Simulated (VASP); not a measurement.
Wanted: the native input for a VASP 6.6.1 run.

```yaml
Task: single point
Functional: r2SCAN
Potentials_or_basis: VASP PAW PBE potentials, release 64 (Fe)
Cutoff: 660 eV
k_mesh: 14 × 14 × 14
Occupations: fermi-dirac, width 0.05 eV
Spin: collinear spin, ferromagnetic start
Starting_moments: "[2.28] μB"
Fixed_moment: 2.28 μB
Dipole_correction: no
Further_INCAR_settings: ALGO = Normal; EDIFF = 1e-06; NBANDS = 14
```

Fe:

```
Fe
1.0
    -1.44300    1.44300    1.44300
     1.44300   -1.44300    1.44300
     1.44300    1.44300   -1.44300
Fe
1
Cartesian
  0.0000 0.0000 0.0000
```

These files were run (other wordings do the same):

POSCAR

```
Fe
1.0
   -1.4430000000      1.4430000000      1.4430000000
    1.4430000000     -1.4430000000      1.4430000000
    1.4430000000      1.4430000000     -1.4430000000
Fe
1
Direct
    0.0000000000      0.0000000000      0.0000000000
```

INCAR.step1

```
PREC = Accurate
ENCUT = 660
ISMEAR = -1
SIGMA = 0.05
LREAL = F
LASPH = T
NELM = 200
ISPIN = 2
MAGMOM = 2.28
NUPDOWN = 2.28
LMAXMIX = 4
NBANDS = 14
GGA = PE
ALGO = Normal
EDIFF = 1E-5
LWAVE = T
LCHARG = F
GGA_COMPAT = F
```

INCAR.step2

```
PREC = Accurate
ENCUT = 660
EDIFF = 1E-6
ISMEAR = -1
SIGMA = 0.05
LREAL = F
LASPH = T
NELM = 200
ALGO = Normal
ISIF = 2
LWAVE = F
LCHARG = F
ISPIN = 2
MAGMOM = 2.28
LORBIT = 11
NUPDOWN = 2.28
LMAXMIX = 4
METAGGA = R2SCAN
LMIXTAU = T
NBANDS = 14
ISTART = 1
GGA_COMPAT = F
```

KPOINTS

```
regular mesh
0
Gamma
  14 14 14
```

Potentials or basis: VASP PAW PBE potentials, release 64 (Fe).

Launch:

```sh
$ cat potpaw_PBE.64/Fe/POTCAR > POTCAR
$ cp INCAR.step1 INCAR
$ mpirun -np 1 vasp_std > vasp.out
$ cp INCAR.step2 INCAR
$ mpirun -np 1 vasp_std > vasp.out
```

It gave:

The pressure is -13.4 GPa. The net moment is 2.28 μB per cell. The site moments are Fe +2.36 μB. The valence electrons inside the program's atomic spheres are Fe 7.16.

Caveat: the cell stands under tension; the PAW data sets were made with another functional, which shifts forces and pressure a little; the total moment is fixed, so each spin has its own Fermi level and the state may be an excited one.

It took 3.2 min on 1 thread of Intel Xeon 8481C (shared host), peak memory 0.18 GiB.
